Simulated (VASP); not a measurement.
Wanted: the native input for a VASP 6.6.1 run.

```yaml
Task: single point
Functional: PBE
Potentials_or_basis: VASP PAW PBE potentials, release 64 (Ni)
Cutoff: 520 eV
k_mesh: 19 × 19 × 1
Occupations: fermi-dirac, width 0.05 eV
Spin: collinear spin, ferromagnetic start
Starting_moments: "[1.0, 1.0, 1.0, 1.0, 1.0] μB"
Dipole_correction: yes
Further_INCAR_settings: ALGO = Normal; EDIFF = 1e-07; NBANDS = 37
```

The structure of Ni lies in POSCAR:

```
Ni
1.0
    2.4880369134      0.0000000000      0.0000000000
   -1.2440184567      2.1547031725      0.0000000000
    0.0000000000      0.0000000000     24.1259000000
Ni
5
Direct
    0.8333333333      0.1666666667      0.3327548819
    0.1666666667      0.8333333333      0.4158399366
    0.5000000000      0.5000000000      0.5000001314
    0.8333333333      0.1666666667      0.5841601024
    0.1666666667      0.8333333333      0.6672449477
```

One way to write it, as run:

INCAR

```
SYSTEM = Ni
PREC     = Accurate       ! precision mode
ENCUT    = 520            ! plane-wave cutoff, eV
EDIFF    = 1E-7           ! SCF threshold, eV
ISMEAR   = -1             ! smearing method
SIGMA    = 0.05           ! smearing width, eV
LREAL    = .False.        ! projectors in reciprocal space
LASPH    = .True.         ! aspherical terms in the spheres
NELM     = 150            ! most SCF steps
ALGO     = Normal         ! electronic algorithm
ISIF     = 2              ! what is computed and relaxed
LWAVE    = .False.        ! write WAVECAR
LCHARG   = .True.         ! write CHGCAR
ISPIN    = 2              ! spin polarisation
MAGMOM   = 1 1 1 1 1      ! initial moments
LORBIT   = 11             ! projections on sites
LMAXMIX  = 4              ! l up to which the mixer works
LDIPOL   = .True.       
IDIPOL   = 3            
DIPOL    = 0.5 0.5 0.500
GGA      = PE             ! functional
LELF     = .True.         ! ELF
LVHAR    = .True.       
LVACPOTAV= .True.       
NBANDS   = 37             ! bands
```

KPOINTS

```
regular mesh
0
Gamma
  19 19 1
  0 0 0
```

Potentials or basis: VASP PAW PBE potentials, release 64 (Ni).

The run is started by

```sh
$ cat potpaw_PBE.64/Ni/POTCAR > POTCAR
$ mpirun -np 1 vasp_std > vasp.out
```

Results of the run:

| Item | Value |
| --- | --- |
| Largest force | 0.006 eV/Å |
| Net moment | 3.29 μB per cell |
| Site moments | Ni +0.68, +0.65 (each value once) μB |
| Valence electrons inside the program's atomic spheres | Ni 9.18, 9.31 (each value once) |

It took 31 min on 1 thread of Intel Xeon 8259CL (shared host), peak memory 0.46 GiB.
